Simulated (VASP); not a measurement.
**Sb: single point with PBE+D3(BJ)**

System: Sb, a slab with vacuum.

```
Sb
1.0
     4.05639    0.00000    0.00000
    -2.02820    3.51294    0.00000
     0.00000    0.00000   26.60000
Sb
2
Direct
  0.33333 0.66667 0.28397
  0.66667 0.33333 0.34607
```

```json
{
 "Program": "VASP 6.6.1",
 "Task": "single point",
 "Functional": "PBE",
 "Dispersion": "D3(BJ)",
 "Potentials or basis": "VASP PAW PBE potentials, release 64 (Sb)",
 "Cutoff": "400 eV",
 "k mesh": "12 × 12 × 1",
 "Occupations": "gaussian, width 0.04 eV",
 "Spin": "no spin polarisation",
 "Dipole correction": "yes",
 "Further INCAR settings": "ALGO = Normal; EDIFF = 1e-06; NBANDS = 12; NELMDL = -8"
}
```

```
Largest force                          : 0.117 eV/Å
Band gap on the k mesh                 : 1.16 eV (least direct gap 1.66 eV)
Dispersion energy per atom             : -0.238 eV
Ionisation potential of the upper face : 4.71 eV
```

Forces in eV/Å, atoms in the order of the input:
```
Sb   0.000  0.000 -0.117
Sb   0.000  0.000  0.117
```

Levels at points of the mesh, in eV from the valence-band top:
```
           k point  band 1  band 2  band 3  band 4  band 5  band 6  band 7  band 8  band 9  band 10
(0.00, 0.00, 0.00)  -11.56   -6.46   -0.81    0.00    0.00    1.66    2.80    2.80    4.16     4.43
(0.50, 0.00, 0.00)   -9.54   -7.91   -3.13   -1.64   -1.64    1.56    2.29    3.52    4.92     6.76
```

Run time: 64 s on 1 thread of Intel Xeon 8481C (shared host), peak memory 0.36 GiB.

Caveat: spin-orbit coupling is left out, which moves the levels of the heavy elements.
